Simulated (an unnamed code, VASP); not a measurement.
## One calculation of Be, two programs

POSCAR

```
Be
1.0
    2.2645998697      0.0000000000      0.0000000000
   -1.1322999349      1.9612010165      0.0000000000
    0.0000000000      0.0000000000      3.5612588026
Be
2
Direct
    0.3333333333      0.6666666667      0.2500000000
    0.6666666667      0.3333333333      0.7500000000
```

The input INCAR.step1:

```
ALGO = Normal
EDIFF = 1E-4
ENCUT = 520
GGA = PE
ISMEAR = -1
LASPH = T
LCHARG = F
LREAL = F
LWAVE = T
NBANDS = 9
NELM = 60
PREC = Accurate
SIGMA = 0.1
```

Contents of INCAR.step2:

```
ALGO = Normal
EDIFF = 1E-6
ENCUT = 520
ISIF = 2
ISMEAR = -1
ISTART = 1
LASPH = T
LCHARG = T
LELF = T
LMIXTAU = T
LREAL = F
LVHAR = T
LWAVE = F
METAGGA = R2SCAN
NBANDS = 9
NELM = 60
PREC = Accurate
SIGMA = 0.1
```

KPOINTS

```
k-points
0
Gamma
  23 23 13
```

Input for the unnamed code:

```yaml
crystal:
  lattice:
    - [2.2645998697, 0.0, 0.0]
    - [-1.1322999349, 1.9612010165, 0.0]
    - [0.0, 0.0, 3.5612588026]
  atoms:
    - { symbol: Be, position: [0.3333333333, 0.6666666667, 0.25] }
    - { symbol: Be, position: [0.6666666667, 0.3333333333, 0.75] }
hamiltonian:
  xc: r2scan
  pseudopotentials:
    kind: paw
    paw:
      Be: "pseudopotentials/Be.paw"
basis:
  ecutwfc: 500
  fft_grid_basis: typed
kpoints:
  mp_grid: { grid: [23, 23, 13], shift: [0, 0, 0] }
magnetization:
  spin_polarized: false
scf:
  occupations: { method: fermi_dirac, width: 0.1 }
  lower_state_search: "off"
output:
  stress: true
```

Alike in both runs: task single point; functional r2SCAN; k mesh 23 × 23 × 13; occupations fermi-dirac, width 0.1 eV; no spin polarisation.

|  | VASP | unnamed code |
| --- | --- | --- |
| version | VASP 6.6.1 | unnamed code |
| potentials or method | VASP PAW PBE potentials, release 64 (Be) | plane waves (500 eV) with PAW, scalar-relativistic |
| plane-wave cutoff (eV) | 520 | 500 |
| valence electrons in the cell | 4 | 4 |

```tsv
	VASP	unnamed code	unnamed code less VASP
pressure (GPa)	0.2	0.0	-0.20
traceless stress, the component that is largest in VASP (GPa)	0.41	0.34	-0.062
```

VASP's potentials were made for PBE, not for r2SCAN.

Cost of the runs:

|  | unnamed code | VASP |
| --- | --- | --- |
| wall time | 2.9 s | not given |
| run on | 2 threads | 1 core |
| processor | Arm Neoverse V1 | Intel Xeon Platinum 8488C (Sapphire Rapids) |
| launch command | `dft run input.yaml --threads 2 --pin off --max-ram 5120MiB --backend cpu --events-out ev --progress --plain --runs-dir out` | `mpirun -np 1 vasp_std > vasp.out` |

Each time is that of a single run on a shared host, so it is rough. A run may also have computed things that aren't shown. The unnamed code was a development build.
